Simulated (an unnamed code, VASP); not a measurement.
# HgTe: VASP beside the unnamed code

The input POSCAR:

```
HgTe
1.0
    0.0000000000      3.2891578872      3.2450831715
    3.2891578872      0.0000000000      3.2450831715
    3.2891578872      3.2891578872      0.0000000000
Hg Te
1 1
Direct
    0.0000000000      0.0000000000      0.0000000000
    0.2500000000      0.2500000000      0.2500000000
```

Contents of INCAR.step1:

```
PREC     = Accurate       # precision mode
ENCUT    = 400            # plane-wave cutoff, eV
EDIFF    = 1E-5           # SCF threshold, eV
ISMEAR   = -1             # smearing method
SIGMA    = 0.02           # smearing width, eV
LREAL    = F              # projectors in reciprocal space
LASPH    = T              # aspherical terms in the spheres
NELM     = 120            # most SCF steps
ALGO     = Normal         # electronic algorithm
ISIF     = 2              # what is computed and relaxed
LWAVE    = T              # write WAVECAR
NBANDS   = 16             # bands
GGA      = PE             # functional
GGA_COMPAT= F
```

File INCAR.step2:

```
PREC     = Accurate       # precision mode
ENCUT    = 400            # plane-wave cutoff, eV
EDIFF    = 1E-6           # SCF threshold, eV
ISMEAR   = -1             # smearing method
SIGMA    = 0.02           # smearing width, eV
LREAL    = F              # projectors in reciprocal space
LASPH    = T              # aspherical terms in the spheres
NELM     = 120            # most SCF steps
ALGO     = Normal         # electronic algorithm
ISIF     = 2              # what is computed and relaxed
LWAVE    = F              # write WAVECAR
LCHARG   = T              # write CHGCAR
GGA      = PE             # functional
LHFCALC  = T              # exact exchange
HFSCREEN = 0.2079         # screening, 1/A
PRECFOCK = Normal       
LELF     = T              # ELF
LVHAR    = T            
NBANDS   = 16             # bands
ISTART   = 1            
GGA_COMPAT= F
```

File KPOINTS:

```
Automatic mesh
0
Gamma
  4 4 4
```

Input for the unnamed code:

```yaml
crystal:
  lattice:
    - [0.0, 3.2891578872, 3.2450831715]
    - [3.2891578872, 0.0, 3.2450831715]
    - [3.2891578872, 3.2891578872, 0.0]
  atoms:
    - { symbol: Hg, position: [0.0, 0.0, 0.0] }
    - { symbol: Te, position: [0.25, 0.25, 0.25] }
kpoints:
  mp_grid: { grid: [4, 4, 4] }
  band_path:
    path:
      - [0.0, 0.0, 0.0]
      - [-0.5, -0.5, 0.0]
      - [-0.375, -0.375, 0.25]
      - [-0.375, 0.0, 0.375]
      - [0.0, 0.0, 0.5]
      - [-0.5, -0.25, 0.25]
      - [-0.014323, 0.0, -0.014323]
    npoints: 1
hamiltonian:
  xc: hse06
scf:
  occupations: { method: fermi_dirac, width: 0.02 }
  n_extra_bands: 4
output:
  forces: true
  stress: true
  eigenvalues: true
```

Change from the starting cell: uniaxial_z strain -1.3%.

Alike in both runs: task single point; functional HSE06; k mesh 4 × 4 × 4; occupations fermi-dirac, width 0.02 eV; no spin polarisation.

|  | VASP | unnamed code |
| --- | --- | --- |
| version | VASP 6.6.1 | unnamed code |
| potentials or method | VASP PAW PBE potentials, release 64 (Hg, Te) | plane waves, PAW |
| plane-wave cutoff (eV) | 400 | 420 |
| valence electrons in the cell | 18 | 36 |

```csv
,VASP,unnamed code,unnamed code less VASP
pressure (GPa),0.6,0.7,+0.08
```

VASP's potentials hold 18 valence electrons a cell and the unnamed code's 36, so a difference there can come from the potentials and not from the codes. The unnamed code's warnings: stress exchange threshold loose, stress scf threshold loose.

Neither program's run includes spin-orbit coupling.

Run times:

|  | VASP | unnamed code |
| --- | --- | --- |
| wall time | not given | 42 s |
| run on | 1 core | 4 threads |
| processor | AMD EPYC 7R13 | Arm Neoverse N1 |
| launch command | `mpirun -np 1 vasp_std > vasp.out` | `dft run input.yaml --threads 4 --pin off --max-ram 3686MiB --backend cpu --events-out ev --progress --plain --runs-dir out` |

Each run was timed once on a shared host, so it is rough. A time includes anything else that the run computed. The unnamed code was a development build. These times show the scale of the cost.
